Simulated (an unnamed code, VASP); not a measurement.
**One calculation of CdSe, two programs**

The input POSCAR:

```
CdSe
1.0
    0.0000000000      3.0678017004      3.2015578546
    3.0678017004      0.0000000000      3.2015578546
    3.0678017004      3.0678017004      0.0000000000
Cd Se
1 1
Direct
    0.0000000000      0.0000000000      0.0000000000
    0.7500000000      0.7500000000      0.7500000000
```

INCAR.step1

```
SYSTEM = CdSe
PREC     = Accurate       ! precision mode
ENCUT    = 550            ! plane-wave cutoff, eV
ISMEAR   = 0              ! smearing method
SIGMA    = 0.01           ! smearing width, eV
LREAL    = .False.        ! projectors in reciprocal space
LASPH    = .True.         ! aspherical terms in the spheres
NELM     = 120            ! most SCF steps
NBANDS   = 16             ! bands
GGA      = PE             ! functional
ALGO     = Normal         ! electronic algorithm
EDIFF    = 1E-5           ! SCF threshold, eV
LWAVE    = .True.         ! write WAVECAR
LCHARG   = .False.        ! write CHGCAR
GGA_COMPAT= .False.
```

Contents of INCAR.step2:

```
SYSTEM = CdSe
PREC     = Accurate       ! precision mode
ENCUT    = 550            ! plane-wave cutoff, eV
EDIFF    = 1E-6           ! SCF threshold, eV
ISMEAR   = 0              ! smearing method
SIGMA    = 0.01           ! smearing width, eV
LREAL    = .False.        ! projectors in reciprocal space
LASPH    = .True.         ! aspherical terms in the spheres
NELM     = 120            ! most SCF steps
ALGO     = Normal         ! electronic algorithm
ISIF     = 2              ! what is computed and relaxed
LWAVE    = .False.        ! write WAVECAR
LCHARG   = .True.         ! write CHGCAR
METAGGA  = R2SCAN         ! meta-GGA
LMIXTAU  = .True.       
LELF     = .True.         ! ELF
LVHAR    = .True.       
NBANDS   = 16             ! bands
ISTART   = 1            
GGA_COMPAT= .False.
```

File KPOINTS:

```
Automatic mesh
0
Gamma
  8 8 8
  0 0 0
```

Input for the unnamed code:

```yaml
crystal:
  lattice:
    - [0.0, 3.0678017004, 3.2015578546]
    - [3.0678017004, 0.0, 3.2015578546]
    - [3.0678017004, 3.0678017004, 0.0]
  atoms:
    - { symbol: Cd, position: [0.0, 0.0, 0.0] }
    - { symbol: Se, position: [0.75, 0.75, 0.75] }
kpoints:
  mp_grid: { grid: [8, 8, 8] }
  band_path:
    path:
      - [0.0, 0.0, 0.0]
      - [-0.5, -0.5, 0.0]
      - [-0.375, -0.375, 0.25]
      - [-0.375, 0.0, 0.375]
      - [0.0, 0.0, 0.5]
      - [-0.5, -0.25, 0.25]
    npoints: 1
hamiltonian:
  xc: r2scan
scf:
  occupations: { method: fixed }
  n_extra_bands: 4
output:
  forces: true
  stress: true
  eigenvalues: true
```

Change from the starting cell: uniaxial_z strain +4.4%.

Alike in both runs: task single point; functional r2SCAN; k mesh 8 × 8 × 8; no spin polarisation.

```csv
,VASP,unnamed code
version,VASP 6.6.1,unnamed code
potentials or method,"VASP PAW PBE potentials, release 64 (Cd, Se)","plane waves, PAW"
plane-wave cutoff (eV),550,500
occupations,"gaussian, width 0.01 eV",fixed
valence electrons in the cell,18,36
```

|  | VASP | unnamed code | unnamed code less VASP |
| --- | --- | --- | --- |
| gap on the k mesh at the Fermi level (eV) | 0.88 | 0.89 | +0.011 |
| pressure (GPa) | -1.9 | -2.1 | -0.18 |
| traceless stress, the component that is largest in VASP (GPa) | -0.59 | -0.59 | -0.004 |

VASP's potentials were made for PBE, not for r2SCAN. VASP's potentials hold 18 valence electrons a cell and the unnamed code's 36, so a difference there can come from the potentials and not from the codes.

Run times:

|  | unnamed code | VASP |
| --- | --- | --- |
| wall time | 6.1 s | not given |
| run on | 4 threads | 1 core |
| processor | Arm Neoverse V1 | AMD EPYC 9R45 (Zen 5) |
| launch command | `dft run input.yaml --threads 4 --pin off --max-ram 4608MiB --backend cpu --events-out ev --progress --plain --runs-dir out` | `mpirun -np 1 vasp_std > vasp.out` |

Each run was timed once on a shared host, so it is rough. A run may also have computed things that aren't shown. The unnamed code was a development build.
